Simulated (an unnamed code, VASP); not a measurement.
## Si in VASP and in the unnamed code

```
Si
1.0
     6.91427   -1.92297    0.00000
     6.91427    1.92297    0.00000
    -0.74687    0.00000    6.28881
Si
8
Direct
  0.05568 0.05568 0.87397
  0.94432 0.94432 0.12603
  0.55922 0.55922 0.65360
  0.44078 0.44078 0.34640
  0.21285 0.21285 0.05704
  0.78715 0.78715 0.94296
  0.72711 0.72711 0.58580
  0.27289 0.27289 0.41420
```

Alike in both runs: functional LDA; k mesh 10 × 10 × 6; occupations gaussian, width 0.01 eV; no spin polarisation.

The unnamed code relaxed the structure, and its values are those at the end. VASP's run is a single point on that final structure, the one shown.

|  | VASP | unnamed code |
| --- | --- | --- |
| version | VASP 6.6.1 | unnamed code |
| potentials or method | VASP PAW LDA potentials, release 64 (Si) | scalar-relativistic, plane waves, PAW |
| plane-wave cutoff (eV) | 520 | 420 |
| valence electrons in the cell | 32 | 32 |

|  | VASP | unnamed code | unnamed code less VASP |
| --- | --- | --- | --- |
| gap on the k mesh at the Fermi level (eV) | 0.16 | 0.16 | -0.001 |
| least direct gap on the mesh (eV) | 0.43 | 0.43 | 0.000 |
| pressure (GPa) | -1.8 | -1.9 | -0.04 |

LDA's correlation is that of Perdew and Zunger in VASP and of Perdew and Wang (1992) in the unnamed code. The unnamed code's warnings: stress scf threshold loose.

Cost of the runs:

- unnamed code: 40 s of wall time on 2 threads of a virtual AMD Turin (Zen 5), started by `dft run input.yaml --threads 2 --pin off --max-ram 5120MiB --backend cpu --events-out ev --progress --plain --runs-dir out`.

Each run was timed once on a shared host, so it is rough. The unnamed code's time covers its whole relaxation, of 3 steps. The unnamed code was a development build. These times show the scale of the cost.
